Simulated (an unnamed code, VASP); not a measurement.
**Two plane-wave programs on Hg2ICl**

```
Hg I Cl
1.0
     4.47157    0.00000    0.00000
     0.00000    4.47157    0.00000
     0.00000    0.00000    6.33975
Hg I Cl
2 1 1
Direct
  0.00000 0.00000 0.00000
  0.50000 0.50000 0.50000
  0.50000 0.50000 0.00000
  0.00000 0.00000 0.50000
```

Change from the starting cell: species swapped into the Pb2SeS type (P4/mmm, No. 123).

Alike in both runs: task relaxation of cell and atoms; functional PBE; k mesh 10 × 10 × 8; occupations gaussian, width 0.1 eV; no spin polarisation.

|  | VASP | unnamed code |
| --- | --- | --- |
| version | VASP 6.6.1 | unnamed code |
| potentials or method | VASP PAW PBE potentials, release 64 (Hg, I, Cl), cutoff 600 eV | scalar-relativistic, plane waves, PAW |
| valence electrons in the cell | 38 | 64 |

|  | VASP | unnamed code | unnamed code less VASP |
| --- | --- | --- | --- |
| gap on the k mesh at the Fermi level, each at its own relaxed structure (eV) | none | none | - |
| relaxed volume (Å³/atom) | 36.60 | 36.83 | +0.230 |
| relaxed length of the cell vector where the two differ most in proportion (Å) | 5.100 | 5.122 | +0.0217 |

A gap of «none» marks a metal or a gap that the smearing closes. VASP's potentials hold 38 valence electrons a cell and the unnamed code's 64, so a difference there can come from the potentials and not from the codes.

Spin-orbit coupling is off throughout. Noted on VASP's run: the volume moved by over 15 %.

Run times:

- unnamed code: 6.2 min of wall time on 1 thread of an Arm Neoverse V2, started by `dft run input.yaml --threads 1 --pin off --max-ram 2048MiB --backend cpu --events-out ev --progress --plain --runs-dir out`.

Each time is that of a single run on a host shared with other jobs, which can slow it. The unnamed code's time covers its whole relaxation, of 12 steps. The unnamed code was a development build.
